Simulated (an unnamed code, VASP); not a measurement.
CaNb in VASP and in the unnamed code

```xyz
2
Lattice="1.5585 0.8998 5.6345 -1.5585 0.8998 5.6345 0.0000 -1.7996 5.6345" Properties=species:S:1:pos:R:3 pbc="T T T"
Ca    0.0000    0.0000    0.0000
Nb    0.0000    0.0000    8.4518
```

Alike in both runs: functional PBE; k mesh 6 × 6 × 6; occupations gaussian, width 0.1 eV; no spin polarisation.

The unnamed code relaxed the structure, and its values are those at the end. VASP's run is a single point on that final structure, the one shown.

|  | VASP | unnamed code |
| --- | --- | --- |
| version | VASP 6.6.1 | unnamed code |
| potentials or method | VASP PAW PBE potentials, release 64 (Ca_sv, Nb_sv) | scalar-relativistic, plane waves, PAW |
| plane-wave cutoff (eV) | 520 | 420 |
| valence electrons in the cell | 23 | 23 |

```tsv
	VASP	unnamed code	unnamed code less VASP
gap on the k mesh at the Fermi level (eV)	none	none	-
pressure (GPa)	0.0	0.0	+0.02
```

A gap of «none» marks a metal or a gap that the smearing closes.

The k mesh is coarse, so the values compare programs but aren't converged.

Run times:

|  | VASP | unnamed code |
| --- | --- | --- |
| wall time | not given | 11 s |
| run on | 1 core | 1 thread |
| processor | Intel Xeon 6975P-C (Granite Rapids) | Intel Xeon Platinum 8375C (Ice Lake) |
| launch command | `mpirun -np 1 vasp_std > vasp.out` | `dft run input.yaml --threads 1 --pin off --max-ram 2560MiB --backend cpu --events-out ev --progress --plain --runs-dir out` |

Each run was timed once on a host shared with other jobs, which can slow it. The unnamed code's time covers its whole relaxation, of 7 steps. The unnamed code was a development build.
